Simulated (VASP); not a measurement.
# Zr (P6_3/mmc) in VASP: relaxation of cell and atoms with PBEsol

Aim: the relaxation of cell and atoms of Zr with PBEsol.

All numbers are computed with VASP 6.6.1; they aren't measurements. Logs are shortened: lines on timing, memory, paths and dates and some standing lists are left out, and cuts for length are marked.

### Step 1. The cell of the first run

It takes space group P6_3/mmc (No. 194, hexagonal). Conventional cell: a = 3.232 Å, b = 3.232 Å, c = 5.147 Å, α = 90.00°, β = 90.00°, γ = 120.00°. Zr (site symmetry -6m2) has 12 Zr at 3.18 to 3.23 Å within 4.2 Å.

### Step 2. Relaxation of cell and atoms, PBEsol

Contents of INCAR:

```
ALGO     = Fast           # electronic algorithm
EDIFF    = 1E-6           # SCF threshold, eV
EDIFFG   = -0.005         # ionic threshold
ENCUT    = 600            # plane-wave cutoff, eV
GGA      = PS             # functional
IBRION   = 2              # ionic algorithm
ISIF     = 3              # what is computed and relaxed
ISMEAR   = 0              # smearing method
LASPH    = True           # aspherical terms in the spheres
LCHARG   = False          # write CHGCAR
LREAL    = False          # projectors in reciprocal space
LWAVE    = False          # write WAVECAR
NELM     = 100            # most SCF steps
NSW      = 100            # ionic steps
PREC     = Accurate       # precision mode
SIGMA    = 0.1            # smearing width, eV
```

Contents of KPOINTS:

```
k-points
0
Gamma
  18 18 8
```

Contents of POSCAR:

```
Zr
1.0
    3.2319982225      0.0000000000      0.0000000000
   -1.6159991112      2.7989925656      0.0000000000
    0.0000000000      0.0000000000      5.1470000000
Zr
2
Direct
    0.3333333333      0.6666666667      0.2500000000
    0.6666666667      0.3333333333      0.7500000000
```

Potentials or basis: VASP PAW PBE potentials, release 64 (Zr_sv).

Run with:

```sh
cat potpaw_PBE.64/Zr_sv/POTCAR > POTCAR
mpirun -np 1 vasp_std > vasp.out
```

OUTCAR:

```text
EDIFF = 1E-6
   EDIFFG = -0.005
   ENCUT = 600
   GGA = PS
   IBRION = 2
   ISIF = 3
   ISMEAR = 0
   LASPH = True
   LREAL = False
   NELM = 100
   NSW = 100
   PREC = Accurate

 ion  position               nearest neighbor table
   1  0.333  0.667  0.250-   2 3.18   2 3.18   2 3.18   2 3.18   2 3.18   2 3.18
   2  0.667  0.333  0.750-   1 3.18   1 3.18   1 3.18   1 3.18   1 3.18   1 3.18

  LATTYP: Found a hexagonal cell.
 ALAT       =     3.2319982225
 C/A-ratio  =     1.5925132521

  Lattice vectors:

 A1 = (   3.2319982225,   0.0000000000,   0.0000000000)
 A2 = (  -1.6159991112,   2.7989925656,   0.0000000000)
 A3 = (   0.0000000000,   0.0000000000,   5.1470000000)

Analysis of symmetry for initial positions (statically):
=====================================================================
 Subroutine PRICEL returns:
 Original cell was already a primitive cell.

 Routine SETGRP: Setting up the symmetry group for a
 hexagonal supercell.

 Subroutine GETGRP returns: Found 24 space group operations
 (whereof 12 operations were pure point group operations)
 out of a pool of 24 trial point group operations.

The static configuration has the point symmetry D_3d.
 The point group associated with its full space group is D_6h.

Analysis of symmetry for dynamics (positions and initial velocities):
=====================================================================
 Subroutine PRICEL returns:
 Original cell was already a primitive cell.

 Routine SETGRP: Setting up the symmetry group for a
 hexagonal supercell.

 Subroutine GETGRP returns: Found 24 space group operations
 (whereof 12 operations were pure point group operations)
 out of a pool of 24 trial point group operations.

The dynamic configuration has the point symmetry D_3d.
 The point group associated with its full space group is D_6h.

 Subroutine INISYM returns: Found 24 space group operations
 (whereof 12 operations are pure point group operations),
 and found     1 'primitive' translations

----------------------------------------------------------------------------------------

                                     Primitive cell

  volume of cell :      46.5615

  direct lattice vectors                    reciprocal lattice vectors
     3.231998223  0.000000000  0.000000000     0.309406111  0.178635701  0.000000000
    -1.615999111  2.798992566  0.000000000     0.000000000  0.357271403  0.000000000
     0.000000000  0.000000000  5.147000000     0.000000000  0.000000000  0.194287935

  length of vectors
     3.231998223  3.231998222  5.147000000     0.357271403  0.357271403  0.194287935

  position of ions in fractional coordinates (direct lattice)
     0.333333333  0.666666667  0.250000000
     0.666666667  0.333333333  0.750000000

  ion indices of the primitive-cell ions
   primitive index   ion index
                 1           1
                 2           2

----------------------------------------------------------------------------------------

 KPOINTS: k-points

Automatic generation of k-mesh.
 Grid dimensions read from file:
 generate k-points for:   18   18    8

 Generating k-lattice:

  Cartesian coordinates                     Fractional coordinates (reciprocal lattice)
     0.017189228  0.009924206  0.000000000     0.055555556  0.000000000  0.000000000
     0.000000000  0.019848411  0.000000000     0.000000000  0.055555556  0.000000000
     0.000000000  0.000000000  0.024285992     0.000000000  0.000000000  0.125000000

  Length of vectors
     0.019848411  0.019848411  0.024285992

  Shift w.r.t. Gamma in fractional coordinates (k-lattice)
     0.000000000  0.000000000  0.000000000

 Subroutine IBZKPT returns following result:
 ===========================================

 Found    185 irreducible k-points:

 Following reciprocal coordinates:
            Coordinates               Weight
  0.000000  0.000000  0.000000      1.000000
  0.055556  0.000000  0.000000      6.000000
  0.111111  0.000000  0.000000      6.000000
  0.166667  0.000000  0.000000      6.000000
  0.222222 -0.000000  0.000000      6.000000
  0.277778 -0.000000  0.000000      6.000000
[... 16 lines left out ...]
  0.333333  0.111111  0.000000     12.000000
  0.388889  0.111111  0.000000     12.000000
 [... further k-points ...]
   k-points           NKPTS =    185   k-points in BZ     NKDIM =    185   number of bands    NBANDS=     16
   number of dos      NEDOS =    301   number of ions     NIONS =      2
   total plane-waves  NPLWV =  32928
   dimension x,y,z NGX =    28 NGY =   28 NGZ =   42
   dimension x,y,z NGXF=    56 NGYF=   56 NGZF=   84
   ions per type =               2
   NGX,Y,Z   is equivalent  to a cutoff of  14.40, 14.40, 13.57 a.u.
   NGXF,Y,Z  is equivalent  to a cutoff of  28.81, 28.81, 27.13 a.u.
 SYSTEM =  unknown system
   PREC   = accura    normal or accurate (medium, high low for compatibility)
   ISTART =      0    job   : 0-new  1-cont  2-samecut
   ICHARG =      2    charge: 1-file 2-atom 10-const
   ISPIN  =      1    spin polarized calculation?
   LNONCOLLINEAR =      F non collinear calculations
   LSORBIT =      F    spin-orbit coupling
   LASPH  =      T    aspherical Exc in radial PAW
   ENCUT  =  600.0 eV  44.10 Ry    6.64 a.u.   6.46  6.46 10.28*2*pi/ulx,y,z
   NELM   =    100;   NELMIN=  2; NELMDL= -5     # of ELM steps
   EDIFF  = 0.1E-05   stopping-criterion for ELM
   LREAL  =      F    real-space projection
   EDIFFG = -.5E-02   stopping-criterion for IOM
   NSW    =    100    number of steps for IOM
   IBRION =      2    ionic relax: 0-MD 1-quasi-New 2-CG
   NFREE  =      1    steps in history (QN), initial steepest desc. (CG)
   ISIF   =      3    stress and relaxation
   ISYM   =      2    0-nonsym 1-usesym 2-fastsym
   POTIM  = 0.5000    time-step for ionic-motion
   TEBEG  =    0.0;   TEEND  =   0.0 temperature during run
   PSTRESS=    0.0 pullay stress
   NELECT =      24.0000    total number of electrons
   NUPDOWN=      -1.0000    fix difference up-down
   EMIN   =  10.00;   EMAX   =-10.00  energy-range for DOS
   EFERMI =   0.00;   METHOD = LEGACY
   ISMEAR =     0;   SIGMA  =   0.10  broadening in eV -4-tet -1-fermi 0-gaus
   EFERMI_NEDOS =   21; number of points for ismear=-14 and -15
   IALGO  =     68    algorithm
   IMIX   =      4    mixing-type and parameters
     AMIX     =   0.40;   BMIX     =  1.00
     AMIX_MAG =   1.60;   BMIX_MAG =  1.00
  volume/ion in A,a.u.               =      23.28       157.11
  Fermi-wavevector in a.u.,A,eV,Ry     =   1.312612  2.480476 23.442147  1.722949
  Thomas-Fermi vector in A             =   2.442992
   LORBIT       =      0    0 simple, 1 ext, 2 COOP (PROOUT), +10 PAW based schemes
   GGA     = PS    functional components
   LHFCALC =     F    Hartree Fock is set to
   AEXX    =    0.0000 exact exchange contribution
   IVDW    =     0    specifies the selected vdW correction
   LEPSILON=     F    determine dielectric tensor
   LRPA    =     F    only Hartree local field effects (RPA)
 conjugate gradient relaxation of ions
 non-spin polarized calculation
 RMM-DIIS sequential band-by-band and
 Gauss-broadening in eV      SIGMA  =   0.10
  energy-cutoff  :      600.00
  volume of cell :       46.56
 maximum number of plane-waves:      1582
 NGX is ok and might be reduce to    28

--------------------------------------- Ionic step        1  -------------------------------------------

 number of electron      24.0000000 magnetization

 Free energy of the ion-electron system (eV)
  ---------------------------------------------------
  ext. energy  EPLUGINS =         0.00000000
  ---------------------------------------------------
  free energy    TOTEN  =       -18.15138210 eV

  energy without entropy =      -18.14101012  energy(sigma->0) =      -18.14619611

------------------------ aborting loop because EDIFF is reached ----------------------------------------

  FORCE on cell =-STRESS in cart. coord.  units (eV):
  Direction    XX          YY          ZZ          XY          YZ          ZX
  --------------------------------------------------------------------------------------
  -------------------------------------------------------------------------------------
  Total       -0.9744524     -0.9744524     -0.8656124     -0.0000000      0.0000000      0.0000000
  in kB      -33.5308211    -33.5308211    -29.7856445     -0.0000000      0.0000000      0.0000000
  external PRESSURE =     -32.2824289 kB  Pullay stress =       0.0000000 kB
[... 89 lines left out ...]
  FREE ENERGIE OF THE ION-ELECTRON SYSTEM (eV)
  ---------------------------------------------------
  free  energy   TOTEN  =       -18.1677510719 eV

  energy  without entropy=      -18.1569915620  energy(sigma->0) =      -18.16237132

[... ionic steps 4 to 8 ...]

--------------------------------------- Ionic step        9  -------------------------------------------

 number of electron      24.0000000 magnetization

------------------------ aborting loop because EDIFF is reached ----------------------------------------

  FORCE on cell =-STRESS in cart. coord.  units (eV):
  Direction    XX          YY          ZZ          XY          YZ          ZX
  --------------------------------------------------------------------------------------
  -------------------------------------------------------------------------------------
  Total       -0.0247919     -0.0247919     -0.0226286     -0.0000000     -0.0000000      0.0000000
  in kB       -0.8827092     -0.8827092     -0.8056838     -0.0000000     -0.0000000      0.0000000
  external PRESSURE =      -0.8570341 kB  Pullay stress =       0.0000000 kB
[... 57 lines left out ...]
  energy  without entropy=      -18.1571322681  energy(sigma->0) =      -18.16259980

--------------------------------------- Ionic step       11  -------------------------------------------

 number of electron      24.0000000 magnetization

 Free energy of the ion-electron system (eV)
  ---------------------------------------------------
  ext. energy  EPLUGINS =         0.00000000
  ---------------------------------------------------
  free energy    TOTEN  =       -18.16806867 eV

  energy without entropy =      -18.15713731  energy(sigma->0) =      -18.16260299

 E-fermi :   9.2570     XC(G=0): -11.3619

 val. band max:        9.2549959445   @ k =   0.2778   0.2222   0.5000
 cond. band min:       9.2641322820   @ k =   0.0000   0.0000   0.5000
 fundamental gap:      0.0091363375
 Fermi energy:         9.2570397054

 k-point     1 :       0.0000    0.0000    0.0000
  band No.  band energies     occupation
      1     -39.4159      2.00000
      2     -39.2405      2.00000
      3     -18.0266      2.00000
      4     -17.0482      2.00000
      5     -17.0482      2.00000
      6     -16.9064      2.00000
[... 8 lines left out ...]
     15      10.8395      0.00000
     16      10.8395      0.00000
[... 420 lines left out ...]
  band No.  band energies     occupation
      1     -39.2562      2.00000
      2     -39.1984      2.00000
      3     -17.8003      2.00000
      4     -17.6186      2.00000
      5     -17.5425      2.00000
      6     -17.3283      2.00000
[... 8 lines left out ...]
     15      10.6972      0.00000
     16      13.7336      0.00000

 [... further k-points ...]

------------------------ aborting loop because EDIFF is reached ----------------------------------------

  FORCE on cell =-STRESS in cart. coord.  units (eV):
  Direction    XX          YY          ZZ          XY          YZ          ZX
  --------------------------------------------------------------------------------------
  -------------------------------------------------------------------------------------
  Total        0.0043239      0.0043239      0.0068894      0.0000000     -0.0000000      0.0000000
  in kB        0.1540267      0.1540267      0.2454161      0.0000000     -0.0000000      0.0000000
  external PRESSURE =       0.1844899 kB  Pullay stress =       0.0000000 kB
[... 17 lines left out ...]
  FREE ENERGIE OF THE ION-ELECTRON SYSTEM (eV)
  ---------------------------------------------------
  free  energy   TOTEN  =       -18.1680686669 eV

  energy  without entropy=      -18.1571373118  energy(sigma->0) =      -18.16260299

 reached required accuracy - stopping structural energy minimisation
```

It took 19 min on 1 thread of Oxide Virtual Turin-like, shared host; peak memory 0.27 GiB.

What came out:

```
Free energy                           : -18.1681 eV
Relaxed volume                        : 22.49 Å³/atom
Relaxed cell                          : a = 3.187 Å, b = 3.187 Å, c = 5.113 Å, α = 90.00°, β = 90.00°, γ = 120.00°
Space group after relaxing (to 0.1 Å) : P6_3/mmc (No. 194)
Energy gained by relaxing             : 8.3 meV/atom
Ionic steps                           : 11
Pressure after relaxing               : 0.0 GPa
Band gap on the k mesh                : zero (bands 12 and 13 overlap by 1.20 eV)
```

Step by step:
| step | energy change (eV) | largest force (eV/Å) | pressure (GPa) | volume (Å³) |
| --- | --- | --- | --- | --- |
| 1 | 0.0000 | 0.0000 | -3.23 | 46.56 |
| 2 | 0.0000 | 0.0000 | 3.58 | 43.47 |
| 3 | -0.0164 | 0.0000 | -0.03 | 44.99 |
| 4 | -0.0164 | 0.0000 | 0.10 | 44.96 |
| 5 | -0.0166 | 0.0000 | 0.06 | 44.95 |
| 6 | -0.0167 | 0.0000 | 0.06 | 44.94 |
| 7 | -0.0167 | 0.0000 | 0.06 | 44.94 |
| 8 | -0.0167 | 0.0000 | 0.06 | 44.94 |
| 9 | -0.0167 | 0.0000 | -0.09 | 45.00 |
| 10 | -0.0167 | 0.0000 | 0.04 | 44.97 |
| 11 | -0.0167 | 0.0000 | 0.02 | 44.98 |

Final structure:
```
Zr
1.0
     3.18715    0.00000    0.00000
    -1.59358    2.76016    0.00000
     0.00000    0.00000    5.11273
Zr
2
Direct
  0.33333 0.66667 0.25000
  0.66667 0.33333 0.75000
```

Levels at points of the mesh, in eV from the Fermi level:
```csv
k point,band 8,band 9,band 10,band 11,band 12,band 13,band 14,band 15,band 16
"(0.00, 0.00, 0.00)",-26.15,-5.74,-3.14,0.87,0.87,0.96,1.26,1.58,1.58
"(0.50, 0.00, 0.00)",-26.28,-2.70,-2.57,-2.26,-0.11,0.56,0.78,1.48,5.16
"(0.00, 0.00, 0.50)",-26.23,-4.00,-4.00,0.01,0.01,0.78,0.78,0.78,0.78
"(0.50, 0.00, 0.50)",-26.41,-2.99,-2.99,-1.15,-1.15,1.77,1.77,2.30,2.30
```

Caveat: the PAW data sets were made with another functional, which shifts forces and pressure a little.
